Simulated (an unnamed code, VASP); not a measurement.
## BeZn3Se4 in VASP and in the unnamed code

File INCAR:

```
ALGO = Normal
EDIFF = 1E-7
ENCUT = 520
GGA = PE
ISIF = 2
ISMEAR = 0
LASPH = True
LCHARG = True
LELF = True
LREAL = False
LVHAR = True
LWAVE = False
NBANDS = 41
NELM = 100
PREC = Accurate
SIGMA = 0.1
```

File KPOINTS:

```
k-points
0
Gamma
  4 2 4
```

Contents of POSCAR:

```
BeZn3Se4
1.0
    3.8724243600      0.0000000000      0.0000000000
    0.0000000000      7.7448487300      0.0000000000
    0.0000000000      0.0000000000      5.4764350500
Be Zn Se
1 3 4
Direct
    0.5000000000      0.0000000000      0.5000000000
    0.0000000000      0.7500000000      0.0000000000
    0.0000000000      0.2500000000      0.0000000000
    0.5000000000      0.5000000000      0.5000000000
    0.5000000000      0.7500000000      0.7500000000
    0.0000000000      0.0000000000      0.2500000000
    0.5000000000      0.2500000000      0.7500000000
    0.0000000000      0.5000000000      0.2500000000
```

Input for the unnamed code:

```yaml
crystal:
  lattice:
    - [3.87242436, 0.0, 0.0]
    - [0.0, 7.74484873, 0.0]
    - [0.0, 0.0, 5.47643505]
  atoms:
    - { symbol: Be, position: [0.5, 0.0, 0.5] }
    - { symbol: Zn, position: [0.0, 0.75, 0.0] }
    - { symbol: Zn, position: [0.0, 0.25, 0.0] }
    - { symbol: Zn, position: [0.5, 0.5, 0.5] }
    - { symbol: Se, position: [0.5, 0.75, 0.75] }
    - { symbol: Se, position: [0.0, 0.0, 0.25] }
    - { symbol: Se, position: [0.5, 0.25, 0.75] }
    - { symbol: Se, position: [0.0, 0.5, 0.25] }
basis:
  ecutwfc: 420
kpoints:
  mp_grid: { grid: [4, 2, 4] }
hamiltonian:
  xc: pbe
scf:
  occupations: { method: gaussian, width: 0.1 }
  lower_state_search: "off"
output:
  forces: true
  stress: true
  eigenvalues: true
```

Alike in both runs: task single point; functional PBE; k mesh 4 × 2 × 4; occupations gaussian, width 0.1 eV; no spin polarisation.

```csv
,VASP,unnamed code
version,VASP 6.6.1,unnamed code
potentials or method,"VASP PAW PBE potentials, release 64 (Be, Zn, Se)","scalar-relativistic, plane waves, PAW"
plane-wave cutoff (eV),520,420
valence electrons in the cell,62,102
```

The unnamed code gave:

```
gap on the k mesh at the Fermi level (eV)                     : 2.01
least direct gap on the mesh (eV)                             : 2.01
pressure (GPa)                                                : 5.8
traceless stress, the component that is largest in VASP (GPa) : -0.35
rms of the force components (eV/Å)                            : 0.562
```

**Question.** What did VASP give for the same quantities?

**Answer.** gap on the k mesh at the Fermi level (eV): 2.01; least direct gap on the mesh (eV): 2.01; pressure (GPa): 6.1; traceless stress, the component that is largest in VASP (GPa): -0.34; rms of the force components (eV/Å): 0.569.

Atom by atom the forces differ by 0.007 eV/Å (rms over components). VASP's potentials hold 62 valence electrons a cell and the unnamed code's 102, so a difference there can come from the potentials and not from the codes.

How long it took:

|  | VASP | unnamed code |
| --- | --- | --- |
| wall time | not given | 16 s |
| run on | 1 core | 1 thread |
| processor | Intel Xeon 6975P-C (Granite Rapids) | AMD EPYC 7R43 (Zen 3) |
| launch command | `mpirun -np 1 vasp_std > vasp.out` | `dft run input.yaml --threads 1 --pin off --max-ram 2560MiB --backend cpu --events-out ev --progress --plain --runs-dir out` |

Each run was timed once on a shared host, so it is rough. A run may also have computed things that aren't shown. The unnamed code was a development build. These times show the scale of the cost.
